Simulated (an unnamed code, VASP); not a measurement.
**SrAs12Os4: VASP beside the unnamed code**

INCAR

```
SYSTEM = SrAs12Os4
  ALGO = Normal
  EDIFF = 1E-6
  EDIFFG = -0.005
  ENCUT = 600
  GGA = PE
  IBRION = 2
  ISIF = 3
  ISMEAR = 0
  LASPH = .True.
  LCHARG = .False.
  LREAL = Auto
  LWAVE = .False.
  NELM = 100
  NSW = 100
  PREC = Accurate
  SIGMA = 0.1
```

Contents of KPOINTS:

```
k-points
0
Gamma
  6 6 6
  0 0 0
```

POSCAR

```
SrAs12Os4
1.0
   -4.2805000000      4.2805000000      4.2805000000
    4.2805000000     -4.2805000000      4.2805000000
    4.2805000000      4.2805000000     -4.2805000000
Sr As Os
1 12 4
Direct
    0.0000000000      0.0000000000      0.0000000000
    0.3490645900      0.1994167500      0.8503521600
    0.6509354100      0.8005832500      0.1496478400
    0.6509354100      0.5012875700      0.8503521600
    0.3490645900      0.4987124300      0.1496478400
    0.1994167500      0.8503521600      0.3490645900
    0.8005832500      0.1496478400      0.6509354100
    0.5012875700      0.8503521600      0.6509354100
    0.4987124300      0.1496478400      0.3490645900
    0.8503521600      0.3490645900      0.1994167500
    0.1496478400      0.6509354100      0.8005832500
    0.8503521600      0.6509354100      0.5012875700
    0.1496478400      0.3490645900      0.4987124300
    0.0000000000      0.0000000000      0.5000000000
    0.5000000000      0.0000000000      0.0000000000
    0.0000000000      0.5000000000      0.0000000000
    0.5000000000      0.5000000000      0.5000000000
```

Input for the unnamed code:

```yaml
crystal:
  lattice:
    - [-4.2805, 4.2805, 4.2805]
    - [4.2805, -4.2805, 4.2805]
    - [4.2805, 4.2805, -4.2805]
  atoms:
    - { symbol: Sr, position: [0.0, 0.0, 0.0] }
    - { symbol: As, position: [0.34906459, 0.19941675, 0.85035216] }
    - { symbol: As, position: [0.65093541, 0.80058325, 0.14964784] }
    - { symbol: As, position: [0.65093541, 0.50128757, 0.85035216] }
    - { symbol: As, position: [0.34906459, 0.49871243, 0.14964784] }
    - { symbol: As, position: [0.19941675, 0.85035216, 0.34906459] }
    - { symbol: As, position: [0.80058325, 0.14964784, 0.65093541] }
    - { symbol: As, position: [0.50128757, 0.85035216, 0.65093541] }
    - { symbol: As, position: [0.49871243, 0.14964784, 0.34906459] }
    - { symbol: As, position: [0.85035216, 0.34906459, 0.19941675] }
    - { symbol: As, position: [0.14964784, 0.65093541, 0.80058325] }
    - { symbol: As, position: [0.85035216, 0.65093541, 0.50128757] }
    - { symbol: As, position: [0.14964784, 0.34906459, 0.49871243] }
    - { symbol: Os, position: [0.0, 0.0, 0.5] }
    - { symbol: Os, position: [0.5, 0.0, 0.0] }
    - { symbol: Os, position: [0.0, 0.5, 0.0] }
    - { symbol: Os, position: [0.5, 0.5, 0.5] }
basis:
  ecutwfc: 420
kpoints:
  mp_grid: { grid: [6, 6, 6] }
hamiltonian:
  xc: pbe
scf:
  occupations: { method: gaussian, width: 0.1 }
output:
  forces: true
  stress: true
  eigenvalues: true
  write_density: true
  write_potential: true
  elf: true
  volumetric_format: npy
relax:
  adjacent_minimum: "off"
  f_tol: 0.005
  max_steps: 80
  cell: { stress_tol: 0.05 }
```

Alike in both runs: task relaxation of cell and atoms; functional PBE; k mesh 6 × 6 × 6; occupations gaussian, width 0.1 eV; no spin polarisation.

```csv
,VASP,unnamed code
version,VASP 6.6.1,unnamed code
potentials or method,"VASP PAW PBE potentials, release 64 (Sr_sv, As, Os)","scalar-relativistic, plane waves, PAW"
plane-wave cutoff (eV),600,420
valence electrons in the cell,102,254
```

The unnamed code gave:

```
gap on the k mesh at the Fermi level, each at its own relaxed structure (eV)  : none
relaxed volume (Å³/atom)                                                      : 19.03
relaxed length of the cell vector where the two differ most in proportion (Å) : 7.490
```

What did VASP give for the same quantities?

gap on the k mesh at the Fermi level, each at its own relaxed structure (eV): none; relaxed volume (Å³/atom): 19.07; relaxed length of the cell vector where the two differ most in proportion (Å): 7.496.

A gap of «none» marks a metal or a gap that the smearing closes. VASP's potentials hold 102 valence electrons a cell and the unnamed code's 254, so a difference there can come from the potentials and not from the codes.

Neither program's run includes spin-orbit coupling.

Run times:

- unnamed code: 106 s of wall time on 4 threads of an Arm Neoverse V1, started by `dft run input.yaml --threads 4 --pin off --max-ram 10240MiB --backend cpu --events-out ev --progress --plain --runs-dir out`.

Each time is that of a single run on a host shared with other jobs, which can slow it. The unnamed code's time covers its whole relaxation, of 5 steps. The unnamed code was a development build. These times show the scale of the cost.
